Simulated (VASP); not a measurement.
# AlNi (Pm-3m) in VASP: single point with PBE

Aim: the single point of AlNi with PBE.

Everything below comes from runs of VASP 6.6.1. Logs are shortened: lines on timing, memory, paths and dates and some standing lists are left out, and cuts for length are marked.

## Step 1: The cell of the first run

Symmetry: Pm-3m, No. 221, cubic system. The conventional cell has a = 2.893 Å, b = 2.893 Å, c = 2.893 Å, α = 90.00°, β = 90.00°, γ = 90.00°. Ni (site symmetry m-3m) has 8 Al at 2.51 Å and 6 Ni at 2.89 Å within 3.3 Å. Al (site symmetry m-3m) has 8 Ni at 2.51 Å and 6 Al at 2.89 Å within 3.3 Å.

## Step 2: Single point, PBE

INCAR

```
SYSTEM = AlNi
PREC = Accurate
ENCUT = 600
EDIFF = 1E-6
ISMEAR = 0
SIGMA = 0.1
LREAL = .FALSE.
LASPH = .TRUE.
NELM = 120
ALGO = Normal
ISIF = 2
LWAVE = .FALSE.
LCHARG = .FALSE.
GGA = PE
NBANDS = 14
GGA_COMPAT = .FALSE.
```

KPOINTS

```
Automatic mesh
0
G
  14 14 14
  0 0 0
```

POSCAR

```
AlNi
1.0
    2.8927730343      0.0000000000      0.0000000000
    0.0000000000      2.8927730343      0.0000000000
    0.0000000000      0.0000000000      2.8927730343
Ni Al
1 1
Direct
    0.0000000000      0.0000000000      0.0000000000
    0.5000000000      0.5000000000      0.5000000000
```

Potentials or basis: VASP PAW PBE potentials, release 64 (Ni, Al).

On the command line:

```
$ cat potpaw_PBE.64/Ni/POTCAR potpaw_PBE.64/Al/POTCAR > POTCAR
$ mpirun -np 1 vasp_std > vasp.out
```

OUTCAR:

```text
SYSTEM = AlNi
   PREC = Accurate
   ENCUT = 600
   EDIFF = 1E-6
   ISMEAR = 0
   LREAL = .FALSE.
   LASPH = .TRUE.
   NELM = 120
   ISIF = 2
   GGA = PE

 ion  position               nearest neighbor table
   1  0.000  0.000  0.000-   2 2.51   2 2.51   2 2.51   2 2.51   2 2.51   2 2.51   2 2.51   2 2.51

   2  0.500  0.500  0.500-   1 2.51   1 2.51   1 2.51   1 2.51   1 2.51   1 2.51   1 2.51   1 2.51

  LATTYP: Found a simple cubic cell.
 ALAT       =     2.8927730343

  Lattice vectors:

 A1 = (   2.8927730343,   0.0000000000,   0.0000000000)
 A2 = (   0.0000000000,   2.8927730343,   0.0000000000)
 A3 = (   0.0000000000,   0.0000000000,   2.8927730343)

Analysis of symmetry for initial positions (statically):
=====================================================================
 Subroutine PRICEL returns:
 Original cell was already a primitive cell.

 Routine SETGRP: Setting up the symmetry group for a
 simple cubic supercell.

 Subroutine GETGRP returns: Found 48 space group operations
 (whereof 48 operations were pure point group operations)
 out of a pool of 48 trial point group operations.

The static configuration has the point symmetry O_h .

Analysis of symmetry for dynamics (positions and initial velocities):
=====================================================================
 Subroutine PRICEL returns:
 Original cell was already a primitive cell.

 Routine SETGRP: Setting up the symmetry group for a
 simple cubic supercell.

 Subroutine GETGRP returns: Found 48 space group operations
 (whereof 48 operations were pure point group operations)
 out of a pool of 48 trial point group operations.

The dynamic configuration has the point symmetry O_h .

 Subroutine INISYM returns: Found 48 space group operations
 (whereof 48 operations are pure point group operations),
 and found     1 'primitive' translations

----------------------------------------------------------------------------------------

                                     Primitive cell

  volume of cell :      24.2071

  direct lattice vectors                    reciprocal lattice vectors
     2.892773034  0.000000000  0.000000000     0.345689063  0.000000000  0.000000000
     0.000000000  2.892773034  0.000000000     0.000000000  0.345689063  0.000000000
     0.000000000  0.000000000  2.892773034     0.000000000  0.000000000  0.345689063

  length of vectors
     2.892773034  2.892773034  2.892773034     0.345689063  0.345689063  0.345689063

  position of ions in fractional coordinates (direct lattice)
     0.000000000  0.000000000  0.000000000
     0.500000000  0.500000000  0.500000000

  ion indices of the primitive-cell ions
   primitive index   ion index
                 1           1
                 2           2

----------------------------------------------------------------------------------------

 KPOINTS: Automatic mesh

Automatic generation of k-mesh.
 Grid dimensions read from file:
 generate k-points for:   14   14   14

 Generating k-lattice:

  Cartesian coordinates                     Fractional coordinates (reciprocal lattice)
     0.024692076  0.000000000  0.000000000     0.071428571  0.000000000  0.000000000
     0.000000000  0.024692076  0.000000000     0.000000000  0.071428571  0.000000000
     0.000000000  0.000000000  0.024692076     0.000000000  0.000000000  0.071428571

  Length of vectors
     0.024692076  0.024692076  0.024692076

  Shift w.r.t. Gamma in fractional coordinates (k-lattice)
     0.000000000  0.000000000  0.000000000

 Subroutine IBZKPT returns following result:
 ===========================================

 Found    120 irreducible k-points:

 Following reciprocal coordinates:
            Coordinates               Weight
  0.000000  0.000000  0.000000      1.000000
  0.071429  0.000000  0.000000      6.000000
  0.142857  0.000000  0.000000      6.000000
  0.214286  0.000000  0.000000      6.000000
  0.285714  0.000000  0.000000      6.000000
  0.357143  0.000000  0.000000      6.000000
[... 16 lines left out ...]
  0.285714  0.214286  0.000000     24.000000
  0.357143  0.214286  0.000000     24.000000
 [... further k-points ...]
   k-points           NKPTS =    120   k-points in BZ     NKDIM =    120   number of bands    NBANDS=     14
   number of dos      NEDOS =    301   number of ions     NIONS =      2
   total plane-waves  NPLWV =  13824
   dimension x,y,z NGX =    24 NGY =   24 NGZ =   24
   dimension x,y,z NGXF=    48 NGYF=   48 NGZF=   48
   ions per type =               1   1
   NGX,Y,Z   is equivalent  to a cutoff of  13.79, 13.79, 13.79 a.u.
   NGXF,Y,Z  is equivalent  to a cutoff of  27.59, 27.59, 27.59 a.u.
 SYSTEM =  AlNi
   PREC   = accura    normal or accurate (medium, high low for compatibility)
   ISTART =      0    job   : 0-new  1-cont  2-samecut
   ICHARG =      2    charge: 1-file 2-atom 10-const
   ISPIN  =      1    spin polarized calculation?
   LNONCOLLINEAR =      F non collinear calculations
   LSORBIT =      F    spin-orbit coupling
   LASPH  =      T    aspherical Exc in radial PAW
   ENCUT  =  600.0 eV  44.10 Ry    6.64 a.u.   5.78  5.78  5.78*2*pi/ulx,y,z
   NELM   =    120;   NELMIN=  2; NELMDL= -5     # of ELM steps
   EDIFF  = 0.1E-05   stopping-criterion for ELM
   LREAL  =      F    real-space projection
   EDIFFG = 0.1E-04   stopping-criterion for IOM
   NSW    =      0    number of steps for IOM
   IBRION =     -1    ionic relax: 0-MD 1-quasi-New 2-CG
   NFREE  =      0    steps in history (QN), initial steepest desc. (CG)
   ISIF   =      2    stress and relaxation
   ISYM   =      2    0-nonsym 1-usesym 2-fastsym
   POTIM  = 0.5000    time-step for ionic-motion
   TEBEG  =    0.0;   TEEND  =   0.0 temperature during run
   PSTRESS=    0.0 pullay stress
   NELECT =      13.0000    total number of electrons
   NUPDOWN=      -1.0000    fix difference up-down
   EMIN   =  10.00;   EMAX   =-10.00  energy-range for DOS
   EFERMI =   0.00;   METHOD = LEGACY
   ISMEAR =     0;   SIGMA  =   0.10  broadening in eV -4-tet -1-fermi 0-gaus
   EFERMI_NEDOS =   21; number of points for ismear=-14 and -15
   IALGO  =     38    algorithm
   IMIX   =      4    mixing-type and parameters
     AMIX     =   0.40;   BMIX     =  1.00
     AMIX_MAG =   1.60;   BMIX_MAG =  1.00
  volume/ion in A,a.u.               =      12.10        81.68
  Fermi-wavevector in a.u.,A,eV,Ry     =   1.330684  2.514628 24.092105  1.770720
  Thomas-Fermi vector in A             =   2.459752
   LORBIT       =      0    0 simple, 1 ext, 2 COOP (PROOUT), +10 PAW based schemes
   GGA     = PE    functional components
   LHFCALC =     F    Hartree Fock is set to
   AEXX    =    0.0000 exact exchange contribution
   IVDW    =     0    specifies the selected vdW correction
   LEPSILON=     F    determine dielectric tensor
   LRPA    =     F    only Hartree local field effects (RPA)
 non-spin polarized calculation
 Gauss-broadening in eV      SIGMA  =   0.10
  energy-cutoff  :      600.00
  volume of cell :       24.21
 maximum number of plane-waves:       840
 NGX is ok and might be reduce to    24

 number of electron      13.0000013 magnetization

 Free energy of the ion-electron system (eV)
  ---------------------------------------------------
  ext. energy  EPLUGINS =         0.00000000
  ---------------------------------------------------
  free energy    TOTEN  =       -10.53936598 eV

  energy without entropy =      -10.53423382  energy(sigma->0) =      -10.53679990

 E-fermi :   9.8348     XC(G=0): -11.9896

 val. band max:        9.8242736888   @ k =   0.3571   0.1429   0.1429
 cond. band min:       9.8693172156   @ k =   0.3571   0.2857   0.0714
 fundamental gap:      0.0450435268
 Fermi energy:         9.8348280448

 k-point     1 :       0.0000    0.0000    0.0000
  band No.  band energies     occupation
      1      -1.1836      2.00000
      2       6.6978      2.00000
      3       6.6978      2.00000
      4       8.3492      2.00000
      5       8.3492      2.00000
      6       8.3492      2.00000
      7      15.3131      0.00000
      8      15.3131      0.00000
      9      15.3131      0.00000
     10      17.9504      0.00000
     11      17.9504      0.00000
     12      23.3887      0.00000
     13      30.6498      0.00000
     14      30.6498      0.00000

 k-point     2 :       0.0714    0.0000    0.0000
  band No.  band energies     occupation
      1      -1.0905      2.00000
      2       6.6905      2.00000
      3       6.7195      2.00000
      4       8.3091      2.00000
      5       8.3091      2.00000
      6       8.3535      2.00000
      7      14.3440      0.00000
      8      15.4363      0.00000
      9      15.4363      0.00000
     10      17.9570      0.00000
     11      18.8211      0.00000
     12      23.7208      0.00000
     13      29.5828      0.00000
     14      29.5828      0.00000

 k-point     3 :       0.1429    0.0000    0.0000
  band No.  band energies     occupation
      1      -0.8122      2.00000
      2       6.6443      2.00000
      3       6.7809      2.00000
      4       8.2006      2.00000
      5       8.2006      2.00000
      6       8.3654      2.00000
      7      12.7561      0.00000
      8      15.7944      0.00000
      9      15.7944      0.00000
     10      17.9764      0.00000
     11      20.0599      0.00000
     12      24.7858      0.00000
     13      27.8481      0.00000
     14      27.8481      0.00000
[... 324 lines left out ...]
 k-point    23 :       0.2857    0.2143    0.0000
  band No.  band energies     occupation
      1       1.0655      2.00000
      2       6.3547      2.00000
      3       6.8965      2.00000
      4       7.6317      2.00000
      5       7.9489      2.00000
      6       8.1432      2.00000
      7      10.5498      0.00000
      8      12.9279      0.00000
      9      18.0659      0.00000
     10      18.7124      0.00000
     11      21.3206      0.00000
     12      25.0374      0.00000
     13      25.6070      0.00000
     14      27.1200      0.00000

 k-point    24 :       0.3571    0.2143    0.0000
  band No.  band energies     occupation
      1       1.8280      2.00000
      2       5.6783      2.00000
      3       7.0644      2.00000
      4       7.5874      2.00000
      5       7.8310      2.00000
      6       8.1628      2.00000
      7       9.7561      1.73463
      8      13.5582      0.00000
      9      17.6394      0.00000
     10      18.9226      0.00000
     11      21.3113      0.00000
     12      23.5881      0.00000
     13      25.8355      0.00000
     14      27.3108      0.00000

 [... further k-points ...]
[... 5 lines left out ...]
  --------------------------------------------------------------------------------------
  -------------------------------------------------------------------------------------
  Total       -0.0002165     -0.0002165     -0.0002165      0.0000000     -0.0000000      0.0000000
  in kB       -0.0143263     -0.0143263     -0.0143263      0.0000000     -0.0000000      0.0000000
  external PRESSURE =      -0.0143263 kB  Pullay stress =       0.0000000 kB

 VOLUME and BASIS-vectors are now :
 -----------------------------------------------------------------------------
  energy-cutoff  :      600.00
  volume of cell :       24.21
      direct lattice vectors                 reciprocal lattice vectors
     2.892773034  0.000000000  0.000000000     0.345689063  0.000000000  0.000000000
     0.000000000  2.892773034  0.000000000     0.000000000  0.345689063  0.000000000
     0.000000000  0.000000000  2.892773034     0.000000000  0.000000000  0.345689063

 POSITION                                       TOTAL-FORCE (eV/Angst)
 -----------------------------------------------------------------------------------
      0.00000      0.00000      0.00000         0.000000      0.000000      0.000000
      1.44639      1.44639      1.44639         0.000000      0.000000      0.000000
 -----------------------------------------------------------------------------------
    total drift:                                0.000000      0.000000      0.000000

  FREE ENERGIE OF THE ION-ELECTRON SYSTEM (eV)
  ---------------------------------------------------
  free  energy   TOTEN  =       -10.5393659807 eV

  energy  without entropy=      -10.5342338194  energy(sigma->0) =      -10.53679990
```

It took 23 s on 1 thread of Intel Xeon 8481C, shared host; peak memory 0.18 GiB.

Results:

| Property | Result |
| --- | --- |
| Free energy | -10.5394 eV |
| Pressure | 0.0 GPa |
| Band gap on the k mesh | zero (an odd number of electrons rules out a gap without spin polarisation) |

Spin polarisation is off, so any magnetic state and its effect on volume and gap are missing.

The gap in the log of VASP goes by the Fermi energy; the results here count the filled bands.